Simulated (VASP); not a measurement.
K, 1 atom in the cell. The structure is cubic, space group Fm-3m (No. 225). The conventional cell has a = 5.211 Å, b = 5.211 Å, c = 5.211 Å, α = 90.00°, β = 90.00°, γ = 90.00°. Within 4.8 Å of K (site symmetry m-3m) lie 12 K at 3.68 Å. This isn't the form of K at room conditions, which is bcc.

- Program: VASP 6.6.1
- Task: relaxation of cell and atoms
- Functional: PBEsol
- Potentials or basis: VASP PAW PBE potentials, release 64 (K_sv)
- Cutoff: 500 eV
- k mesh: 13 × 13 × 13
- Occupations: fermi-dirac, width 0.08 eV
- Spin: no spin polarisation
- Target pressure: 9.1 GPa
- Dipole correction: no
- Further INCAR settings: ALGO = Normal; EDIFF = 1e-07; IBRION = 2; EDIFFG = -0.005; NSW = 60; ISIF = 3

Potentials or basis: VASP PAW PBE potentials, release 64 (K_sv).

Launch:

```bash
$ cat potpaw_PBE.64/K_sv/POTCAR > POTCAR
$ mpirun -np 1 vasp_std > vasp.out
```

Hardware: 1 thread of Intel Xeon 8481C, with other jobs on the host.

Question: Estimate the wall time of this run.

Answer: Wall time 25 s on 1 thread of Intel Xeon 8481C (shared host), peak memory 0.17 GiB. Counts: scf iterations 23, k points 84, ion steps 2.
